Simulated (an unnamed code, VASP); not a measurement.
Tl2Ge in VASP and in the unnamed code

```
CELL_PARAMETERS angstrom
-2.50814 2.50814 6.30449
2.50814 -2.50814 6.30449
2.50814 2.50814 -6.30449
ATOMIC_POSITIONS crystal
Tl 0.20660 0.20660 0.00000
Tl 0.95660 0.45660 0.50000
Tl 0.54340 0.04340 0.50000
Tl 0.79340 0.79340 0.00000
Ge 0.00000 0.00000 0.00000
Ge 0.75000 0.25000 0.50000
```

Alike in both runs: task relaxation of cell and atoms; functional PBE; k mesh 6 × 6 × 6; occupations gaussian, width 0.1 eV; no spin polarisation.

|  | VASP | unnamed code |
| --- | --- | --- |
| version | VASP 6.6.1 | unnamed code |
| potentials or method | VASP PAW PBE potentials, release 64 (Tl_d, Ge_d) | scalar-relativistic, plane waves, PAW |
| plane-wave cutoff (eV) | 600 | 420 |
| valence electrons in the cell | 80 | 80 |

```tsv
	VASP	unnamed code	unnamed code less VASP
gap on the k mesh at the Fermi level, each at its own relaxed structure (eV)	none	none	-
relaxed volume (Å³/atom)	37.36	37.37	+0.007
relaxed length of the cell vector where the two differ most in proportion (Å)	8.138	8.155	+0.0173
```

A gap of «none» marks a metal or a gap that the smearing closes.

Neither program's run includes spin-orbit coupling. Noted on VASP's run: the volume moved by over 15 %.

Time and hardware:

- unnamed code: 239 s of wall time on 1 thread of an Arm Neoverse N1, started by `dft run input.yaml --threads 1 --pin off --max-ram 2560MiB --backend cpu --events-out ev --progress --plain --runs-dir out`.

Each run was timed once on a host shared with other jobs, which can slow it. The unnamed code's time covers its whole relaxation, of 8 steps. The unnamed code was a development build. These times show the scale of the cost.
